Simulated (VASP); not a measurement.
BP2:

```xyz
6
Lattice="-3.1504 3.1504 2.8219 3.1504 -3.1504 2.8219 3.1504 3.1504 -2.8219" Properties=species:S:1:pos:R:3 pbc="T T T"
B     0.0000    0.0000    4.2328
B     0.0000    0.0000    1.4109
P     2.0263   -1.1241    2.8219
P     2.0263    1.1241    0.0000
P     1.1241    4.2745    0.0000
P     1.1241    2.0263    2.8219
```

The cell was generated, and may not be a known phase.

* Program: VASP 6.6.1
* Task: relaxation of cell and atoms
* Functional: PBE
* Potentials or basis: VASP PAW PBE potentials, release 64 (B, P)
* Cutoff: 500 eV
* k mesh: 4 × 4 × 4
* Occupations: gaussian, width 0.2 eV
* Spin: no spin polarisation

At the start: pressure -20.3 GPa; volume 18.67 Å³/atom.

Where does the relaxation end?

Over 6 steps the energy falls by 677.7 meV/atom and the volume is 11.61 Å³/atom (-37.8 %); space group I4/mcm (No. 140, to 0.1 Å) before and after.

Step by step:
| step | energy change (eV) | largest force (eV/Å) | pressure (GPa) | volume (Å³) |
| --- | --- | --- | --- | --- |
| 1 | 0.0000 | 0.5066 | -20.34 | 112.03 |
| 2 | -3.7803 | 0.0785 | -9.50 | 77.83 |
| 3 | -4.0170 | 0.0320 | -1.80 | 71.37 |
| 4 | -4.0228 | 0.0571 | 0.09 | 70.14 |
| 5 | -4.0585 | 0.0194 | 0.32 | 69.82 |
| 6 | -4.0661 | 0.0025 | 0.43 | 69.64 |

Final structure:
```cif
data_structure
_symmetry_space_group_name_H-M 'P 1'
_symmetry_Int_Tables_number 1
_cell_length_a 4.5074
_cell_length_b 4.5074
_cell_length_c 4.5074
_cell_angle_alpha 105.966
_cell_angle_beta 105.966
_cell_angle_gamma 116.735
_cell_volume 69.64
loop_
_atom_site_label
_atom_site_type_symbol
_atom_site_fract_x
_atom_site_fract_y
_atom_site_fract_z
_atom_site_occupancy
B1 B 0.75000 0.75000 0.00000 1
B2 B 0.25000 0.25000 0.00000 1
P1 P 0.31853 0.81853 0.13706 1
P2 P 0.18147 0.31853 0.50000 1
P3 P 0.68147 0.18147 0.86294 1
P4 P 0.81853 0.68147 0.50000 1
```

Caveat: the k points lie up to 0.44 Å⁻¹ apart in the final cell, too coarse for converged energies and pressures of a metal; the volume moved by over 15 % at a fixed basis, so the end points are rough.

Run time: the PBE cell relaxation behind this (6 atoms in its input) took 63 s of wall time on one MPI rank of Intel Xeon 8481C. Command: `mpirun -np 1 vasp_std > vasp.out`. The host was shared with other jobs.
